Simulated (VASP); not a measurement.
Here is a VASP 6.6.1 calculation.

The input INCAR:

```
PREC     = Accurate       # precision mode
ENCUT    = 520            # plane-wave cutoff, eV
EDIFF    = 1E-6           # SCF threshold, eV
ISMEAR   = -1             # smearing method
SIGMA    = 0.01           # smearing width, eV
LREAL    = Auto         
LASPH    = True           # aspherical terms in the spheres
NELM     = 120            # most SCF steps
ALGO     = Normal         # electronic algorithm
ISIF     = 2              # what is computed and relaxed
LWAVE    = False          # write WAVECAR
LCHARG   = True           # write CHGCAR
GGA      = PE             # functional
LELF     = True           # ELF
LVHAR    = True         
NBANDS   = 470            # bands
NELECT   = 834.0        
GGA_COMPAT= False
```

The input KPOINTS:

```
regular mesh
0
Gamma
  1 1 1
```

POSCAR

```
Sn32HO64
1.0
    0.0000000000      9.6549200600      6.4759066800
    9.6549200600      0.0000000000      6.4759066800
    9.6549200600      9.6549200600      0.0000000000
Sn O H
32 64 1
Direct
    0.1255173576      0.1250154373      0.1246323055
    0.3740270628      0.3753324076      0.3745460953
   -0.0007702165      0.0001553219      0.0002286274
    0.2498751629      0.2496680146      0.2496627898
    0.1238901673      0.1253495268      0.6252771956
    0.3774684252      0.3738479913      0.8737838819
   -0.0003279667     -0.0006987621      0.5005177114
    0.2499336650      0.2497000017      0.7500240705
    0.1245729136      0.6252062663      0.1238094640
    0.3738515015      0.8744659001      0.3755613321
    0.0021040091      0.4974793172     -0.0013852046
    0.2491280618      0.7495824384      0.2495582007
    0.1240079639      0.6246699031      0.6237754414
    0.3740748107      0.8751576752      0.8745308665
    0.0032151678      0.4997564100      0.4951592331
    0.2454165650      0.7518332903      0.7502851021
    0.6235427933      0.1243344136      0.1257614945
    0.8757285225      0.3728682223      0.3726396592
    0.4967739998     -0.0030259954      0.0027555633
    0.7503223854      0.2499531467      0.2487881137
    0.6243521367      0.1240715574      0.6254061135
    0.8741781344      0.3744397657      0.8753069877
    0.4967953472      0.0058224577      0.4980302899
    0.7514530616      0.2347373385      0.7579720718
    0.6252919892      0.6238293153      0.1260503269
    0.8749003260      0.8767819573      0.3733373523
    0.4988801774      0.5003151970      0.0015163013
    0.7489802290      0.7497317629      0.2517977101
    0.6141240638      0.6405936771      0.6298325847
    0.8755197483      0.8716334396      0.8772532312
    0.4997505354      0.4996997841      0.4988240711
    0.7500019308      0.7496788830      0.7522970950
    0.0280696751      0.2209305159      0.3749490942
    0.2773315109      0.4716572006      0.1257945612
    0.2211522546      0.0279371903      0.3753028133
    0.4715439046      0.2785090594      0.1240756307
   -0.0000606490      0.0007922840      0.1524501034
    0.2477484701      0.2508207897      0.4036237796
   -0.0000481696     -0.0004498301      0.3467525420
    0.2508124185      0.2503042838      0.0957054169
    0.0278989609      0.2223137244      0.8739921937
    0.2779910882      0.4719930052      0.6258475708
    0.2209506822      0.0281867868      0.8747387626
    0.4717822461      0.2781632427      0.6246889763
   -0.0026597963      0.0008654530      0.6547161532
    0.2517379925      0.2494688903      0.9024334487
   -0.0024115808      0.0011177079      0.8472274829
    0.2484204183      0.2513074438      0.5964528639
    0.0260803811      0.7205015631      0.3746649359
    0.2764338643      0.9705346915      0.1260100685
    0.2216111374      0.5280987087      0.3741616877
    0.4706662386      0.7762583079      0.1261224416
    0.0017785102      0.4986587506      0.1515229144
    0.2492255680      0.7490721716      0.4029468955
   -0.0022398492      0.4992902484      0.3470012744
    0.2496068645      0.7493309399      0.0963666888
    0.0267840246      0.7194375068      0.8765360387
    0.2755598628      0.9734332743      0.6249538593
    0.2247635876      0.5286651199      0.8699347562
    0.4654345459      0.7847500846      0.6242015085
   -0.0071878954      0.5015402939      0.6519210430
    0.2487770504      0.7503571743      0.9023683688
    0.0002108425      0.4993511741      0.8450020593
    0.2484168242      0.7499439181      0.5968457932
    0.5279814667      0.2246198664      0.3726569587
    0.7794838507      0.4710763257      0.1239613302
    0.7197997370      0.0284474567      0.3755742209
    0.9721924297      0.2771063017      0.1243295440
    0.4993022238     -0.0015603385      0.1540536777
    0.7491595911      0.2488317821      0.4033190344
    0.4982894108      0.0005511623      0.3471764190
    0.7492780827      0.2495352603      0.0963249829
    0.5293030088      0.2184244121      0.8768147959
    0.7580943039      0.4663330068      0.6211892031
    0.7193018713      0.0198293788      0.8804679770
    0.9684430492      0.2804643856      0.6257333815
    0.4988507010      0.0007122421      0.6525046630
    0.7491237512      0.2503108175      0.9021402573
    0.4992044693     -0.0008496969      0.8472111322
    0.7495443366      0.2496198453      0.5976470351
    0.5272410980      0.7207524879      0.3775569682
    0.7771989171      0.9716005267      0.1260043146
    0.7225298502      0.5268111919      0.3758429933
    0.9706756698      0.7778834987      0.1263913110
    0.4996457141      0.5004846646      0.1532692724
    0.7465766249      0.7496279189      0.4074155294
    0.4991184542      0.4996003847      0.3469352624
    0.7495872256      0.7482084467      0.0989259624
    0.5280962902      0.7222195961      0.8727437909
    0.7777813623      0.9713417427      0.6258782139
    0.7208019974      0.5277087363      0.8744476685
    0.9714429325      0.7777572274      0.6260533600
    0.5148494835      0.4949966003      0.6488132843
    0.7499677814      0.7481168080      0.9049804627
    0.4976860062      0.5028540448      0.8470897060
    0.7529911563      0.7499732131      0.5970062459
    0.6966125577      0.4562111887      0.5955912019
```

Potentials or basis: VASP PAW PBE potentials, release 64 (Sn_d, O, H).

Command:

```bash
$ cat potpaw_PBE.64/Sn_d/POTCAR potpaw_PBE.64/O/POTCAR potpaw_PBE.64/H/POTCAR > POTCAR
$ mpirun -np 1 vasp_gam > vasp.out
```

Question: Predict the largest force.

Answer: 0.677 eV/Å.

Forces in eV/Å, atoms in the order of the input:
```
Sn   0.003  0.003  0.001
Sn   0.005  0.017  0.014
Sn   0.000  0.003 -0.006
Sn  -0.011 -0.009 -0.002
Sn   0.005 -0.006 -0.003
Sn  -0.018 -0.043  0.019
Sn  -0.007 -0.003 -0.007
Sn   0.001  0.000 -0.011
Sn   0.003 -0.004 -0.006
Sn   0.001 -0.003  0.001
Sn   0.004 -0.009 -0.001
Sn   0.001 -0.002  0.009
Sn   0.000 -0.006 -0.011
Sn   0.003 -0.002 -0.001
Sn  -0.022  0.038  0.026
Sn  -0.004 -0.003  0.005
Sn   0.002 -0.001 -0.008
Sn  -0.026 -0.007 -0.002
Sn   0.006 -0.003  0.003
Sn  -0.006  0.003 -0.009
Sn   0.007 -0.006 -0.006
Sn   0.007  0.008  0.000
Sn   0.011  0.000 -0.007
Sn  -0.018  0.052 -0.038
Sn   0.008  0.009 -0.013
Sn   0.010  0.009 -0.019
Sn   0.002  0.000 -0.005
Sn  -0.001 -0.004  0.000
Sn   0.007 -0.084 -0.080
Sn  -0.019  0.002 -0.008
Sn   0.065  0.017 -0.018
Sn  -0.003 -0.011 -0.005
O    0.016 -0.013  0.000
O    0.019 -0.012 -0.002
O   -0.013  0.010 -0.001
O   -0.008  0.020  0.000
O   -0.013 -0.008 -0.010
O   -0.007 -0.020  0.001
O    0.013  0.012 -0.008
O    0.007  0.006  0.008
O    0.014 -0.018 -0.004
O   -0.001 -0.052 -0.031
O   -0.014  0.008 -0.006
O   -0.003  0.015 -0.002
O   -0.007 -0.023 -0.003
O   -0.017 -0.019 -0.014
O    0.021 -0.001 -0.005
O    0.016  0.007 -0.007
O    0.010 -0.007 -0.005
O    0.022 -0.018 -0.001
O   -0.030  0.035  0.040
O   -0.011  0.012  0.003
O    0.001 -0.019 -0.003
O   -0.008 -0.018  0.001
O    0.021  0.010 -0.008
O    0.016  0.009 -0.002
O    0.018 -0.020 -0.009
O    0.013 -0.015 -0.004
O    0.028  0.009 -0.018
O    0.034 -0.024  0.004
O   -0.010 -0.024 -0.010
O   -0.010 -0.016 -0.001
O    0.016  0.004  0.000
O    0.015  0.004 -0.008
O    0.013 -0.005  0.010
O    0.021 -0.008 -0.003
O   -0.020  0.015 -0.008
O   -0.011  0.016 -0.007
O   -0.006 -0.019  0.007
O   -0.009 -0.007 -0.008
O    0.015  0.011 -0.001
O    0.011  0.011 -0.006
O    0.003 -0.019  0.017
O    0.014  0.048  0.049
O   -0.035  0.034 -0.044
O   -0.004  0.010 -0.005
O   -0.009 -0.014  0.003
O   -0.009 -0.016  0.004
O    0.016  0.011  0.002
O    0.052  0.014  0.026
O    0.008 -0.040  0.015
O    0.014 -0.017 -0.001
O    0.038  0.067 -0.015
O   -0.011  0.012 -0.004
O   -0.015 -0.006  0.001
O   -0.037 -0.013 -0.023
O    0.026  0.036  0.007
O    0.005  0.025 -0.008
O    0.017 -0.010 -0.003
O    0.017 -0.021 -0.002
O   -0.013  0.012 -0.004
O   -0.018  0.000 -0.006
O    0.199 -0.206 -0.094
O   -0.023 -0.015 -0.008
O    0.006  0.026 -0.010
O   -0.013 -0.004 -0.046
H   -0.407  0.286  0.459
```

Caveat: the k points lie up to 0.67 Å⁻¹ apart; the cell carries a net charge on a neutralising background, which shifts energy and pressure.

The PBE single point behind this (97 atoms in its input) took 20 min on one MPI rank of Intel Xeon 6975P-C (Granite Rapids). The host was shared with other jobs.
